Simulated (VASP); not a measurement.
A run of VASP 6.6.1 is set up as follows.

File INCAR:

```
SYSTEM = LiH
PREC = Accurate ; ENCUT = 520
EDIFF = 1E-6 ; ISMEAR = 0
SIGMA = 0.1 ; LREAL = .False.
LASPH = .True. ; NELM = 80
ALGO = Normal ; ISIF = 2
LWAVE = .False. ; LCHARG = .False.
GGA = PE ; NBANDS = 18
```

The input KPOINTS:

```
Automatic mesh
0
Gamma
  6 6 6
  0 0 0
```

POSCAR

```
LiH
1.0
   -1.4042196748      2.4315186336      0.0010319022
   -2.8085973117     -0.0001037455      0.0000370873
   -1.4044546369      0.8145501414      9.5326835229
Li H
4 4
Direct
    0.0069304872     -0.0017552657      0.0000094602
    0.4980950146      0.5004002546      0.5000058533
    0.0820631014      0.0859265123      0.7427366712
    0.9129529507      0.9150821442      0.2572874667
    0.2062286096      0.2077838032      0.3784818600
    0.7906629750      0.7931373410      0.6215021795
    0.3771855591      0.3756965552      0.8714903064
    0.6258813022      0.6237286553      0.1284862024
```

Potentials or basis: VASP PAW PBE potentials, release 64 (Li_sv, H).

Run with:

```sh
$ cat potpaw_PBE.64/Li_sv/POTCAR potpaw_PBE.64/H/POTCAR > POTCAR
$ mpirun -np 1 vasp_std > vasp.out
```

(1) Predict the largest force.

(2) What does it give for the band gap on the k mesh?

Answers

(1) 0.006 eV/Å.

(2) 3.61 eV (least direct gap 3.70 eV).

Caveat: the k points lie up to 0.43 Å⁻¹ apart.

A run of the PBE single point behind this (8 atoms in its input) needed 47 s on one MPI rank of Intel Xeon 6975P-C (Granite Rapids). The host was shared with other jobs, which can slow a run.
